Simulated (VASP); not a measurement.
## InAsS3: relaxation of cell and atoms with PBE

InAsS3:

```xyz
5
Lattice="4.5995 0.0000 0.0000 0.0000 4.5995 0.0000 0.0000 0.0000 4.5995" Properties=species:S:1:pos:R:3 pbc="T T T"
In    2.2998    2.2998    2.2998
As    0.0000    0.0000    0.0000
S     2.2998    0.0000    0.0000
S     0.0000    2.2998    0.0000
S     0.0000    0.0000    2.2998
```

The cell was generated, and may not be a known phase.

```
Program                : VASP 6.6.1
Task                   : relaxation of cell and atoms
Functional             : PBE
Potentials or basis    : VASP PAW PBE potentials, release 64 (In_d, As, S)
Cutoff                 : 500 eV
k mesh                 : 4 × 4 × 4
Occupations            : gaussian, width 0.1 eV
Spin                   : no spin polarisation
Dipole correction      : no
Further INCAR settings : ALGO = Normal; EDIFF = 1e-07; IBRION = 2; EDIFFG = -0.04; NSW = 90; ISIF = 3
```

The relaxed volume is 22.17 Å³/atom, the relaxed cell is a = 4.804 Å, b = 4.804 Å, c = 4.804 Å, α = 90.00°, β = 90.00°, γ = 90.00° and the space group after relaxing (to 0.1 Å) is Pm-3m (No. 221). The energy gained by relaxing is 67.0 meV/atom. The ionic steps are 3 and the pressure after relaxing is 0.1 GPa. The band gap on the k mesh is zero (bands 18 and 19 overlap by 1.32 eV).

Step by step:
| step | energy change (eV) | largest force (eV/Å) | pressure (GPa) | volume (Å³) |
| --- | --- | --- | --- | --- |
| 1 | 0.0000 | 0.0000 | 9.08 | 97.31 |
| 2 | -0.3256 | 0.0000 | -1.07 | 113.69 |
| 3 | -0.3348 | 0.0000 | 0.07 | 110.85 |

Final structure:
```
In As S
1.0
     4.80371    0.00000    0.00000
     0.00000    4.80371    0.00000
     0.00000    0.00000    4.80371
In As S
1 1 3
Direct
  0.50000 0.50000 0.50000
  0.00000 0.00000 0.00000
  0.50000 0.00000 0.00000
  0.00000 0.50000 0.00000
  0.00000 0.00000 0.50000
```

Levels at points of the mesh, in eV from the Fermi level:
```tsv
k point	band 16	band 17	band 18	band 19	band 20	band 21
(0.00, 0.00, 0.00)	-1.03	-0.80	-0.80	-0.80	5.48	5.48
(0.50, 0.00, 0.00)	-0.70	-0.70	-0.54	-0.17	2.79	3.19
(0.50, 0.50, 0.00)	-1.43	-0.30	0.52	1.11	1.11	1.30
(0.50, 0.50, 0.50)	0.52	0.52	0.52	0.76	0.76	0.76
```

It took 85 s on 1 thread of Intel Xeon 8481C (shared host), peak memory 0.21 GiB.

Caveat: spin-orbit coupling is left out, which moves the levels of the heavy elements.
